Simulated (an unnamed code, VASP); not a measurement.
Two plane-wave programs on K

File INCAR:

```
PREC = Accurate
ENCUT = 600
EDIFF = 1E-6
ISMEAR = 0
SIGMA = 0.1
LREAL = F
LASPH = T
NELM = 100
ALGO = Normal
ISIF = 3
LWAVE = F
LCHARG = F
GGA = PS
IBRION = 2
NSW = 80
EDIFFG = -0.05
```

Contents of KPOINTS:

```
Automatic mesh
0
Gamma
  8 8 8
```

POSCAR

```
K
1.0
   -2.0394069903      2.0394069903      2.0394069903
    2.0394069903     -2.0394069903      2.0394069903
    2.0394069903      2.0394069903     -2.0394069903
K
1
Direct
    0.0000000000      0.0000000000      0.0000000000
```

Input for the unnamed code:

```yaml
crystal:
  lattice:
    - [-2.0394069903, 2.0394069903, 2.0394069903]
    - [2.0394069903, -2.0394069903, 2.0394069903]
    - [2.0394069903, 2.0394069903, -2.0394069903]
  atoms:
    - { symbol: K, position: [0.0, 0.0, 0.0] }
basis:
  ecutwfc: 420
kpoints:
  mp_grid: { grid: [8, 8, 8] }
hamiltonian:
  xc: pbesol
scf:
  occupations: { method: gaussian, width: 0.1 }
output:
  forces: true
  stress: true
  eigenvalues: true
relax:
  adjacent_minimum: "off"
  f_tol: 0.05
  max_steps: 60
  cell: { stress_tol: 0.5 }
```

Alike in both runs: task relaxation of cell and atoms; functional PBEsol; k mesh 8 × 8 × 8; occupations gaussian, width 0.1 eV; no spin polarisation.

```csv
,VASP,unnamed code
version,VASP 6.6.1,unnamed code
potentials or method,"VASP PAW PBE potentials, release 64 (K_sv), cutoff 600 eV","scalar-relativistic, plane waves, PAW"
valence electrons in the cell,9,9
```

|  | VASP | unnamed code | unnamed code less VASP |
| --- | --- | --- | --- |
| gap on the k mesh at the Fermi level, each at its own relaxed structure (eV) | none | none | - |
| relaxed volume (Å³/atom) | 71.12 | 70.12 | -0.997 |
| relaxed cell length with the largest relative difference (Å) | 4.521 | 4.499 | -0.0212 |

VASP's potentials were made for PBE, not for PBEsol. A gap of «none» marks a metal or a gap that the smearing closes.

Noted on VASP's run: the volume moved by over 15 %.

Cost of the runs:

|  | unnamed code | VASP |
| --- | --- | --- |
| wall time | 15 s | not given |
| run on | 1 thread | 1 core |
| processor | Intel Xeon at 2.5 GHz (Skylake/Cascade Lake) | Intel Xeon 8259CL |
| launch command | `dft run input.yaml --threads 1 --pin off --max-ram 2560MiB --backend cpu --events-out ev --progress --plain --runs-dir out` | `mpirun -np 1 vasp_std > vasp.out` |

Each run was timed once on a shared host, so it is rough. The unnamed code's time covers its whole relaxation, of 10 steps. The unnamed code was a development build. These times show the scale of the cost.
